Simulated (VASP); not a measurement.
Write the native input for VASP 6.6.1 that does the following.

```
Task                   : electric field gradients
Functional             : PBEsol
Potentials or basis    : VASP PAW PBE potentials, release 64 (Be)
Cutoff                 : 520 eV
k mesh                 : 9 × 9 × 14
Occupations            : fermi-dirac, width 0.05 eV
Spin                   : no spin polarisation
Dipole correction      : no
Further INCAR settings : ALGO = Normal; EDIFF = 1e-08; NBANDS = 12
```

The structure of Be lies in POSCAR:

```
Be
1.0
    3.6718777200      0.0000000000      0.0000000000
    0.0000000000      3.6718777200      0.0000000000
    0.0000000000      0.0000000000      2.2812800000
Be
4
Direct
    0.2974080000      0.2974080000      0.0000000000
    0.7025920000      0.7025920000      0.0000000000
    0.2025920000      0.7974080000      0.5000000000
    0.7974080000      0.2025920000      0.5000000000
```

This cell differs from its parent crystal: equal xx and yy strain of -2 %.

The input as run:

INCAR

```
PREC = Accurate
ENCUT = 520
EDIFF = 1E-8
ISMEAR = -1
SIGMA = 0.05
LREAL = F
LASPH = T
NELM = 120
ALGO = Normal
ISIF = 2
LWAVE = F
LCHARG = F
GGA = PS
LEFG = T
NBANDS = 12
GGA_COMPAT = F
```

KPOINTS

```
regular mesh
0
Gamma
  9 9 14
```

Potentials or basis: VASP PAW PBE potentials, release 64 (Be).

Command:

```sh
$ cat potpaw_PBE.64/Be/POTCAR > POTCAR
$ mpirun -np 1 vasp_std > vasp.out
```

Results of the run:

- Pressure: 4.2 GPa
- Largest force: 0.120 eV/Å
- Band gap on the k mesh: zero (bands 4 and 5 overlap by 1.90 eV)
- Largest electric field gradient by atom: Be +1.6 V/Å²

Caveat: the cell differs from its parent crystal (equal xx and yy strain of -2 %); the cell stands under pressure; without QUAD_EFG the Cq values of the log hold for a quadrupole moment of 1 mb, not for the nuclei; the PAW data sets were made with another functional, which shifts forces and pressure a little.

It took 31 s on 1 thread of Intel Xeon 8481C (shared host), peak memory 0.16 GiB.
